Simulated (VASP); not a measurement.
# Ga2SnSe4 (P4/mmm) in VASP: a series of runs

Runs on Ga2SnSe4. Level: PBE. Tasks: single point.

Program: VASP 6.6.1. These are calculated values, not measurements. Logs are shortened: lines on timing, memory, paths and dates and some standing lists are left out, and cuts for length are marked.

### 1 The cell of the first run

The structure is tetragonal, space group P4/mmm (No. 123). The conventional cell has a = 6.911 Å, b = 6.911 Å, c = 3.877 Å, α = 90.00°, β = 90.00°, γ = 90.00°. Within 4.1 Å of Ga (site symmetry mmm) lie 8 Se at 3.12 Å and 2 Ga at 3.88 Å and 4 Sn at 3.96 Å. Within 3.4 Å of Sn (site symmetry 4/mmm) lie 4 Se at 2.59 Å. Within 3.4 Å of Se (site symmetry m2m) lie 1 Sn at 2.59 Å and 4 Ga at 3.12 Å and 2 Se at 3.25 Å.

The cell was built from a structure type or drawn by symmetry, and may not be a known phase.

### 2 Single point, PBE

INCAR reads:

```
ALGO     = Normal         # electronic algorithm
EDIFF    = 1E-6           # SCF threshold, eV
ENCUT    = 500            # plane-wave cutoff, eV
GGA      = PE             # functional
GGA_COMPAT= F            
ISIF     = 2              # what is computed and relaxed
ISMEAR   = 0              # smearing method
LASPH    = T              # aspherical terms in the spheres
LCHARG   = F              # write CHGCAR
LREAL    = F              # projectors in reciprocal space
LWAVE    = F              # write WAVECAR
NBANDS   = 41             # bands
NELM     = 120            # most SCF steps
PREC     = Accurate       # precision mode
SIGMA    = 0.15           # smearing width, eV
```

KPOINTS reads:

```
k-points
0
Gamma
  2 2 3
```

POSCAR reads:

```
Ga2SnSe4
1.0
    6.9107874831      0.0000000000      0.0000000000
    0.0000000000      6.9107874831      0.0000000000
    0.0000000000      0.0000000000      3.8773723562
Ga Sn Se
2 1 4
Direct
    0.0000000000      0.5000000000      0.5000000000
    0.5000000000      0.0000000000      0.5000000000
    0.0000000000      0.0000000000      0.0000000000
    0.2646220763      0.2646220763      0.0000000000
    0.7353779237      0.2646220763      0.0000000000
    0.7353779237      0.7353779237      0.0000000000
    0.2646220763      0.7353779237      0.0000000000
```

Potentials or basis: VASP PAW PBE potentials, release 64 (Ga_d, Sn_d, Se).

Started as:

```sh
cat potpaw_PBE.64/Ga_d/POTCAR potpaw_PBE.64/Sn_d/POTCAR potpaw_PBE.64/Se/POTCAR > POTCAR
mpirun -np 1 vasp_std > vasp.out
```

OUTCAR:

```text
EDIFF = 1E-6
   ENCUT = 500
   GGA = PE
   ISIF = 2
   ISMEAR = 0
   LASPH = T
   LREAL = F
   NELM = 120
   PREC = Accurate

 ion  position               nearest neighbor table
   1  0.000  0.500  0.500-
   2  0.500  0.000  0.500-
   3  0.000  0.000  0.000-   4 2.59   5 2.59   6 2.59   7 2.59
   4  0.265  0.265  0.000-   3 2.59
   5  0.735  0.265  0.000-   3 2.59
   6  0.735  0.735  0.000-   3 2.59
   7  0.265  0.735  0.000-   3 2.59

  LATTYP: Found a simple tetragonal cell.
 ALAT       =     6.9107874831
 C/A-ratio  =     0.5610608582

  Lattice vectors:

 A1 = (   6.9107874831,   0.0000000000,   0.0000000000)
 A2 = (   0.0000000000,   6.9107874831,   0.0000000000)
 A3 = (   0.0000000000,   0.0000000000,   3.8773723562)

Analysis of symmetry for initial positions (statically):
=====================================================================
 Subroutine PRICEL returns:
 Original cell was already a primitive cell.

 Routine SETGRP: Setting up the symmetry group for a
 simple tetragonal supercell.

 Subroutine GETGRP returns: Found 16 space group operations
 (whereof 16 operations were pure point group operations)
 out of a pool of 16 trial point group operations.

The static configuration has the point symmetry D_4h.

Analysis of symmetry for dynamics (positions and initial velocities):
=====================================================================
 Subroutine PRICEL returns:
 Original cell was already a primitive cell.

 Routine SETGRP: Setting up the symmetry group for a
 simple tetragonal supercell.

 Subroutine GETGRP returns: Found 16 space group operations
 (whereof 16 operations were pure point group operations)
 out of a pool of 16 trial point group operations.

The dynamic configuration has the point symmetry D_4h.

 Subroutine INISYM returns: Found 16 space group operations
 (whereof 16 operations are pure point group operations),
 and found     1 'primitive' translations

----------------------------------------------------------------------------------------

                                     Primitive cell

  volume of cell :     185.1794

  direct lattice vectors                    reciprocal lattice vectors
     6.910787483  0.000000000  0.000000000     0.144701310  0.000000000  0.000000000
     0.000000000  6.910787483  0.000000000     0.000000000  0.144701310  0.000000000
     0.000000000  0.000000000  3.877372356     0.000000000  0.000000000  0.257906620

  length of vectors
     6.910787483  6.910787483  3.877372356     0.144701310  0.144701310  0.257906620

  position of ions in fractional coordinates (direct lattice)
     0.000000000  0.500000000  0.500000000
     0.500000000  0.000000000  0.500000000
     0.000000000  0.000000000  0.000000000
     0.264622076  0.264622076  0.000000000
     0.735377924  0.264622076  0.000000000
     0.735377924  0.735377924  0.000000000
     0.264622076  0.735377924  0.000000000

  ion indices of the primitive-cell ions
   primitive index   ion index
                 1           1
                 2           2
                 3           3
                 4           4
                 5           5
                 6           6
                 7           7

----------------------------------------------------------------------------------------

 KPOINTS: k-points

Automatic generation of k-mesh.
 Grid dimensions read from file:
 generate k-points for:    2    2    3

 Generating k-lattice:

  Cartesian coordinates                     Fractional coordinates (reciprocal lattice)
     0.072350655  0.000000000  0.000000000     0.500000000  0.000000000  0.000000000
     0.000000000  0.072350655  0.000000000     0.000000000  0.500000000  0.000000000
     0.000000000  0.000000000  0.085968873     0.000000000  0.000000000  0.333333333

  Length of vectors
     0.072350655  0.072350655  0.085968873

  Shift w.r.t. Gamma in fractional coordinates (k-lattice)
     0.000000000  0.000000000  0.000000000

 Subroutine IBZKPT returns following result:
 ===========================================

 Found      6 irreducible k-points:

 Following reciprocal coordinates:
            Coordinates               Weight
  0.000000  0.000000  0.000000      1.000000
  0.500000  0.000000  0.000000      2.000000
  0.500000  0.500000  0.000000      1.000000
  0.000000  0.000000  0.333333      2.000000
  0.500000  0.000000  0.333333      4.000000
  0.500000  0.500000  0.333333      2.000000
   k-points           NKPTS =      6   k-points in BZ     NKDIM =      6   number of bands    NBANDS=     41
   number of dos      NEDOS =    301   number of ions     NIONS =      7
   total plane-waves  NPLWV =  70000
   dimension x,y,z NGX =    50 NGY =   50 NGZ =   28
   dimension x,y,z NGXF=   100 NGYF=  100 NGZF=   56
   ions per type =               2   1   4
   NGX,Y,Z   is equivalent  to a cutoff of  12.03, 12.03, 12.01 a.u.
   NGXF,Y,Z  is equivalent  to a cutoff of  24.06, 24.06, 24.01 a.u.
 SYSTEM =  unknown system
   PREC   = accura    normal or accurate (medium, high low for compatibility)
   ISTART =      0    job   : 0-new  1-cont  2-samecut
   ICHARG =      2    charge: 1-file 2-atom 10-const
   ISPIN  =      1    spin polarized calculation?
   LNONCOLLINEAR =      F non collinear calculations
   LSORBIT =      F    spin-orbit coupling
   LASPH  =      T    aspherical Exc in radial PAW
   ENCUT  =  500.0 eV  36.75 Ry    6.06 a.u.  12.60 12.60  7.07*2*pi/ulx,y,z
   NELM   =    120;   NELMIN=  2; NELMDL= -5     # of ELM steps
   EDIFF  = 0.1E-05   stopping-criterion for ELM
   LREAL  =      F    real-space projection
   EDIFFG = 0.1E-04   stopping-criterion for IOM
   NSW    =      0    number of steps for IOM
   IBRION =     -1    ionic relax: 0-MD 1-quasi-New 2-CG
   NFREE  =      0    steps in history (QN), initial steepest desc. (CG)
   ISIF   =      2    stress and relaxation
   ISYM   =      2    0-nonsym 1-usesym 2-fastsym
   POTIM  = 0.5000    time-step for ionic-motion
   TEBEG  =    0.0;   TEEND  =   0.0 temperature during run
   PSTRESS=    0.0 pullay stress
   NELECT =      64.0000    total number of electrons
   NUPDOWN=      -1.0000    fix difference up-down
   EMIN   =  10.00;   EMAX   =-10.00  energy-range for DOS
   EFERMI =   0.00;   METHOD = LEGACY
   ISMEAR =     0;   SIGMA  =   0.15  broadening in eV -4-tet -1-fermi 0-gaus
   EFERMI_NEDOS =   21; number of points for ismear=-14 and -15
   IALGO  =     38    algorithm
   IMIX   =      4    mixing-type and parameters
     AMIX     =   0.40;   BMIX     =  1.00
     AMIX_MAG =   1.60;   BMIX_MAG =  1.00
  volume/ion in A,a.u.               =      26.45       178.52
  Fermi-wavevector in a.u.,A,eV,Ry     =   1.148869  2.171048 17.958339  1.319901
  Thomas-Fermi vector in A             =   2.285542
   LORBIT       =      0    0 simple, 1 ext, 2 COOP (PROOUT), +10 PAW based schemes
   GGA     = PE    functional components
   LHFCALC =     F    Hartree Fock is set to
   AEXX    =    0.0000 exact exchange contribution
   IVDW    =     0    specifies the selected vdW correction
   LEPSILON=     F    determine dielectric tensor
   LRPA    =     F    only Hartree local field effects (RPA)
 non-spin polarized calculation
 Gauss-broadening in eV      SIGMA  =   0.15
  energy-cutoff  :      500.00
  volume of cell :      185.18
 maximum number of plane-waves:      4722
   NGX = 25   NGY = 25   NGZ = 15

 number of electron      63.9999968 magnetization

 Free energy of the ion-electron system (eV)
  ---------------------------------------------------
  ext. energy  EPLUGINS =         0.00000000
  ---------------------------------------------------
  free energy    TOTEN  =       -23.00161004 eV

  energy without entropy =      -22.92074318  energy(sigma->0) =      -22.96117661

 E-fermi :   3.4555     XC(G=0):  -9.2790

 val. band max:        3.4553588006   @ k =   0.5000   0.0000   0.3333
 cond. band min:       3.5219638525   @ k =   0.0000   0.0000   0.0000
 fundamental gap:      0.0666050519
 Fermi energy:         3.4555443245

 k-point     1 :       0.0000    0.0000    0.0000
  band No.  band energies     occupation
      1     -18.5431      2.00000
      2     -18.4346      2.00000
      3     -18.4247      2.00000
      4     -18.4247      2.00000
      5     -18.3122      2.00000
      6     -10.9793      2.00000
[... 33 lines left out ...]
     40       8.6270      0.00000
     41       8.6274      0.00000

 k-point     2 :       0.5000    0.0000    0.0000
  band No.  band energies     occupation
      1     -18.5429      2.00000
      2     -18.4348      2.00000
      3     -18.4247      2.00000
      4     -18.4247      2.00000
      5     -18.3121      2.00000
      6     -10.9692      2.00000
[... 33 lines left out ...]
     40       8.0809      0.00000
     41       8.2652      0.00000

 k-point     3 :       0.5000    0.5000    0.0000
  band No.  band energies     occupation
      1     -18.5429      2.00000
      2     -18.4350      2.00000
      3     -18.4247      2.00000
      4     -18.4247      2.00000
      5     -18.3121      2.00000
      6     -10.9724      2.00000
[... 33 lines left out ...]
     40       8.5981      0.00000
     41       8.5993      0.00000

 k-point     4 :       0.0000    0.0000    0.3333
  band No.  band energies     occupation
      1     -18.5189      2.00000
      2     -18.4333      2.00000
      3     -18.4323      2.00000
      4     -18.4323      2.00000
      5     -18.3114      2.00000
      6     -10.9868      2.00000
[... 33 lines left out ...]
     40       8.3938      0.00000
     41       8.9752      0.00000

 k-point     5 :       0.5000    0.0000    0.3333
  band No.  band energies     occupation
      1     -18.5188      2.00000
      2     -18.4335      2.00000
      3     -18.4323      2.00000
      4     -18.4323      2.00000
      5     -18.3114      2.00000
      6     -10.9816      2.00000
[... 33 lines left out ...]
     40       7.8788      0.00000
     41       8.4124      0.00000

 k-point     6 :       0.5000    0.5000    0.3333
  band No.  band energies     occupation
      1     -18.5187      2.00000
      2     -18.4337      2.00000
      3     -18.4323      2.00000
      4     -18.4323      2.00000
      5     -18.3113      2.00000
      6     -10.9947      2.00000
[... 33 lines left out ...]
     40       8.7993      0.00000
     41       8.8305      0.00000

------------------------ aborting loop because EDIFF is reached ----------------------------------------

  FORCE on cell =-STRESS in cart. coord.  units (eV):
  Direction    XX          YY          ZZ          XY          YZ          ZX
  --------------------------------------------------------------------------------------
  -------------------------------------------------------------------------------------
  Total        0.4503768      0.4503768      0.1605660      0.0000000      0.0000000      0.0000000
  in kB        3.8966734      3.8966734      1.3892215      0.0000000      0.0000000      0.0000000
  external PRESSURE =       3.0608561 kB  Pullay stress =       0.0000000 kB

 VOLUME and BASIS-vectors are now :
 -----------------------------------------------------------------------------
  energy-cutoff  :      500.00
  volume of cell :      185.18
      direct lattice vectors                 reciprocal lattice vectors
     6.910787483  0.000000000  0.000000000     0.144701310  0.000000000  0.000000000
     0.000000000  6.910787483  0.000000000     0.000000000  0.144701310  0.000000000
     0.000000000  0.000000000  3.877372356     0.000000000  0.000000000  0.257906620

 POSITION                                       TOTAL-FORCE (eV/Angst)
 -----------------------------------------------------------------------------------
      0.00000      3.45539      1.93869         0.000000      0.000000      0.000000
      3.45539      0.00000      1.93869         0.000000      0.000000      0.000000
      0.00000      0.00000      0.00000         0.000000      0.000000      0.000000
      1.82875      1.82875      0.00000         0.029988      0.029988      0.000000
      5.08204      1.82875      0.00000        -0.029988      0.029988     -0.000000
      5.08204      5.08204      0.00000        -0.029988     -0.029988      0.000000
      1.82875      5.08204      0.00000         0.029988     -0.029988      0.000000
 -----------------------------------------------------------------------------------
    total drift:                                0.000000      0.000000      0.000000

  FREE ENERGIE OF THE ION-ELECTRON SYSTEM (eV)
  ---------------------------------------------------
  free  energy   TOTEN  =       -23.0016100374 eV

  energy  without entropy=      -22.9207431786  energy(sigma->0) =      -22.96117661
```

It took 3.1 min on 1 thread of Intel Xeon 8259CL, shared host; peak memory 0.27 GiB.

Results:

* Free energy: -23.0016 eV
* Pressure: 0.3 GPa
* Largest force: 0.042 eV/Å
* Band gap on the k mesh: zero (bands 32 and 33 overlap by 0.58 eV)

Forces on the atoms (eV/Å):
```
Ga   0.000  0.000  0.000
Ga   0.000  0.000  0.000
Sn   0.000  0.000  0.000
Se   0.030  0.030  0.000
Se  -0.030  0.030  0.000
Se  -0.030 -0.030  0.000
Se   0.030 -0.030  0.000
```

Levels at points of the mesh, in eV from the Fermi level:
```csv
k point,band 29,band 30,band 31,band 32,band 33,band 34,band 35,band 36
"(0.00, 0.00, 0.00)",-0.65,-0.57,-0.03,0.07,0.38,0.69,2.45,2.45
"(0.50, 0.00, 0.00)",-0.97,-0.61,-0.42,-0.30,-0.30,0.89,3.38,3.40
"(0.50, 0.50, 0.00)",-0.99,-0.99,-0.83,0.28,0.28,1.76,2.42,2.85
```

Caveat: the k points lie up to 0.54 Å⁻¹ apart, too coarse for converged energies and pressures of a metal; spin-orbit coupling is left out, which moves the levels of the heavy elements.

[end of part 1 of 2]
